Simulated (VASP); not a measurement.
# SiSeS in VASP: notebook, part 2 of 2

VASP 6.6.1. The steps go on from the part before.

### 3 Single point, HSE06

This run uses another cell than the first one.

Input file POSCAR:

```
SiSeS
1.0
    3.3788552840      0.0000000000      0.0000000000
   -1.6894276420      2.9261745116      0.0000000000
    0.0000000000      0.0000000000     29.1716634352
Si S Se
1 1 1
Direct
    0.0000000000      0.0000000000      0.3102161109
    0.3333333333      0.6666666667      0.3541091507
    0.6666666667      0.3333333333      0.2612304598
```

Input file INCAR.step1:

```
  PREC = Accurate
  ENCUT = 520
  EDIFF = 1E-5
  ISMEAR = -1
  SIGMA = 0.02
  LREAL = False
  LASPH = True
  NELM = 80
  ALGO = Normal
  ISIF = 2
  LWAVE = True
  LDIPOL = True
  IDIPOL = 3
  DIPOL = 0.5 0.5 0.309
  NBANDS = 15
  GGA = PE
```

Input file INCAR.step2:

```
  PREC = Accurate
  ENCUT = 520
  EDIFF = 1E-6
  ISMEAR = -1
  SIGMA = 0.02
  LREAL = False
  LASPH = True
  NELM = 80
  ALGO = Normal
  ISIF = 2
  LWAVE = False
  LCHARG = True
  LDIPOL = True
  IDIPOL = 3
  DIPOL = 0.5 0.5 0.309
  GGA = PE
  LHFCALC = True
  HFSCREEN = 0.2079
  PRECFOCK = Normal
  LELF = True
  LVHAR = True
  LVACPOTAV = True
  NBANDS = 15
  ISTART = 1
```

Input file KPOINTS:

```
Automatic mesh
0
Gamma
  6 6 1
```

Potentials or basis: VASP PAW PBE potentials, release 64 (Si, S, Se).

The run is started by

```
$ cat potpaw_PBE.64/Si/POTCAR potpaw_PBE.64/S/POTCAR potpaw_PBE.64/Se/POTCAR > POTCAR
$ cp INCAR.step1 INCAR
$ mpirun -np 1 vasp_std > vasp.out
$ cp INCAR.step2 INCAR
$ mpirun -np 1 vasp_std > vasp.out
```

It took 7 min on 1 thread of Intel Xeon 6975P-C (Granite Rapids), shared host; peak memory 0.58 GiB.

It converged, with:

| Property | Result |
| --- | --- |
| Free energy | -17.3196 eV |
| Largest force | 0.044 eV/Å |
| Band gap on the k mesh | 1.54 eV (least direct gap 2.28 eV) |

Forces in eV/Å, atoms in the order of the input:
```
Si   0.000  0.000  0.014
S    0.000  0.000 -0.044
Se   0.000  0.000  0.030
```

Levels at points of the mesh, in eV from the valence-band top:
| k point | band 5 | band 6 | band 7 | band 8 | band 9 | band 10 | band 11 | band 12 |
| --- | --- | --- | --- | --- | --- | --- | --- | --- |
| (0.00, 0.00, 0.00) | -1.33 | -1.33 | 0.00 | 0.00 | 3.83 | 5.00 | 5.71 | 5.71 |
| (0.50, 0.00, 0.00) | -3.62 | -3.17 | -1.39 | -0.74 | 1.54 | 5.46 | 6.02 | 7.04 |

Caveat: the PAW data sets were made with another functional, which shifts forces and pressure a little.

### 4 Single point, HSE06

This run uses another cell than the first one.

Input file POSCAR:

```
SiSeS
1.0
    3.3923941875      0.0000000000      0.0000000000
   -1.6961970938      2.9378995460      0.0000000000
    0.0000000000      0.0000000000     29.1716634352
Si S Se
1 1 1
Direct
    0.0000000000      0.0000000000      0.3102007697
    0.3333333333      0.6666666667      0.3544683643
    0.6666666667      0.3333333333      0.2608865874
```

Input file INCAR.step1:

```
PREC = Accurate ; ENCUT = 520
EDIFF = 1E-5 ; ISMEAR = 0
SIGMA = 0.01 ; LREAL = False
LASPH = True ; NELM = 80
ALGO = Normal ; ISIF = 2
LWAVE = True ; LCHARG = False
LDIPOL = True ; IDIPOL = 3
DIPOL = 0.5 0.5 0.309 ; NBANDS = 15
GGA = PE
```

Input file INCAR.step2:

```
PREC = Accurate ; ENCUT = 520
EDIFF = 1E-7 ; ISMEAR = 0
SIGMA = 0.01 ; LREAL = False
LASPH = True ; NELM = 80
ALGO = Normal ; ISIF = 2
LWAVE = False ; LCHARG = False
LDIPOL = True ; IDIPOL = 3
DIPOL = 0.5 0.5 0.309 ; GGA = PE
LHFCALC = True ; HFSCREEN = 0.2079
PRECFOCK = Normal ; NBANDS = 15
ISTART = 1
```

Input file KPOINTS:

```
regular mesh
0
Gamma
  6 6 1
```

Potentials or basis: VASP PAW PBE potentials, release 64 (Si, S, Se).

The run is started by

```
$ cat potpaw_PBE.64/Si/POTCAR potpaw_PBE.64/S/POTCAR potpaw_PBE.64/Se/POTCAR > POTCAR
$ cp INCAR.step1 INCAR
$ mpirun -np 1 vasp_std > vasp.out
$ cp INCAR.step2 INCAR
$ mpirun -np 1 vasp_std > vasp.out
```

OUTCAR:

```text
PREC = Accurate
   ENCUT = 520
   EDIFF = 1E-7
   ISMEAR = 0
   LREAL = False
   LASPH = True
   NELM = 80
   ISIF = 2
   GGA = PE
   LHFCALC = True
   HFSCREEN = 0.2079
   PRECFOCK = Normal
   ISTART = 1

 ion  position               nearest neighbor table
   1  0.000  0.000  0.310-   2 2.35   2 2.35   2 2.35   3 2.43   3 2.43   3 2.43
   2  0.333  0.667  0.354-   1 2.35   1 2.35   1 2.35
   3  0.667  0.333  0.261-   1 2.43   1 2.43   1 2.43

  LATTYP: Found a hexagonal cell.
 ALAT       =     3.3923941875
 C/A-ratio  =     8.5991373121

  Lattice vectors:

 A1 = (   3.3923941875,   0.0000000000,   0.0000000000)
[... 312 lines left out ...]
  -------------------------------------------------------------------------------------
  Total       -0.6323550     -0.6323550     -0.6782448      0.0000000      0.0000000     -0.0000000
  in kB       -3.4847134     -3.4847134     -3.7375984      0.0000000      0.0000000     -0.0000000
  external PRESSURE =      -3.5690084 kB  Pullay stress =       0.0000000 kB

 VOLUME and BASIS-vectors are now :
 -----------------------------------------------------------------------------
  energy-cutoff  :      520.00
  volume of cell :      290.74
      direct lattice vectors                 reciprocal lattice vectors
     3.392394187  0.000000000  0.000000000     0.294777064  0.170189618  0.000000000
    -1.696197094  2.937899546  0.000000000     0.000000000  0.340379235  0.000000000
     0.000000000  0.000000000 29.171663435     0.000000000  0.000000000  0.034279842

 POSITION                                       TOTAL-FORCE (eV/Angst)
 -----------------------------------------------------------------------------------
      0.00000      0.00000      9.04907         0.000000     -0.000000      0.015449
     -0.00000      1.95860     10.34043        -0.000000      0.000000     -0.252133
      1.69620      0.97930      7.61050         0.000000     -0.000000      0.236684
 -----------------------------------------------------------------------------------
    total drift:                                0.000000     -0.000000     -0.000097

  FREE ENERGIE OF THE ION-ELECTRON SYSTEM (eV)
  ---------------------------------------------------
  free  energy   TOTEN  =       -17.3137084144 eV

  energy  without entropy=      -17.3137084144  energy(sigma->0) =      -17.31370841

 vacuum level on the upper side and lower side of the slab         2.337         2.032
```

OSZICAR.step1:

```text
N       E                     dE             d eps       ncg     rms          rms(c)
DAV:   1     0.124845824005E+03    0.12485E+03   -0.49294E+03   210   0.746E+02
DAV:   2     0.513770291396E+00   -0.12433E+03   -0.11266E+03   352   0.135E+02
DAV:   3    -0.140591821094E+02   -0.14573E+02   -0.14303E+02   280   0.594E+01
[... 11 lines left out ...]
DAV:  15    -0.142596259244E+02   -0.84067E-04   -0.13017E-05   243   0.128E-02    0.502E-03
DAV:  16    -0.142596405296E+02   -0.14605E-04   -0.64473E-07   231   0.381E-03    0.197E-03
DAV:  17    -0.142596640054E+02   -0.23476E-04   -0.41757E-07   217   0.288E-03    0.108E-03
DAV:  18    -0.142596744427E+02   -0.10437E-04   -0.29223E-07   217   0.168E-03    0.134E-03
DAV:  19    -0.142596801998E+02   -0.57571E-05   -0.22879E-07   224   0.120E-03
   1 F= -.14259680E+02 E0= -.14259680E+02  d E =-.239570E-13
```

Run time: 23 min. Hardware: 1 thread of Intel Xeon 6975P-C (Granite Rapids), shared host; peak memory 0.58 GiB.

What came out:

- Free energy: -17.3137 eV
- Largest force: 0.252 eV/Å
- Band gap on the k mesh: 1.51 eV (least direct gap 2.24 eV)

Forces in eV/Å, atoms in the order of the input:
```
Si   0.000  0.000  0.015
S    0.000  0.000 -0.252
Se   0.000  0.000  0.237
```

Caveat: the PAW data sets were made with another functional, which shifts forces and pressure a little.

### 5 The runs side by side

| task | level | potentials or basis | cell | k mesh | cutoff (eV) | smearing | grid for exact exchange (PRECFOCK) | share of exact exchange | screening parameter | gap on the mesh (eV) | largest force (eV/Å) |
| --- | --- | --- | --- | --- | --- | --- | --- | --- | --- | --- | --- |
| relaxation of cell and atoms | LDA | VASP PAW LDA potentials, release 64 (Si, S, Se) | relaxed from a = 3.406, b = 3.406, c = 29.172 Å, angles 90.0, 90.0, 120.0°, 3 atoms, atomic positions A | 12 × 12 × 1 | 600 | fermi-dirac 0.02 eV | - | - | - | 0.53 | - |
| single point | HSE06 | VASP PAW PBE potentials, release 64 (Si, S, Se) | a = 3.379, b = 3.379, c = 29.172 Å, angles 90.0, 90.0, 120.0°, 3 atoms, atomic positions B | 6 × 6 × 1 | 520 | fermi-dirac 0.02 eV | Normal | 0.25 | 0.2079 1/Å | 1.54 | 0.04 |
| single point | HSE06 | VASP PAW PBE potentials, release 64 (Si, S, Se) | a = 3.392, b = 3.392, c = 29.172 Å, angles 90.0, 90.0, 120.0°, 3 atoms, atomic positions C | 6 × 6 × 1 | 520 | gaussian 0.01 eV | Normal | 0.25 | 0.2079 1/Å | 1.51 | 0.25 |

Alike in all rows: no spin polarisation.

Caveats: the PAW data sets were made with another functional, which shifts forces and pressure a little (at least some runs); semilocal functionals underestimate gaps, and a narrow one can read as zero (at least some runs).

Total energies depend on the potentials used, so only differences within one code and one set of settings carry meaning.
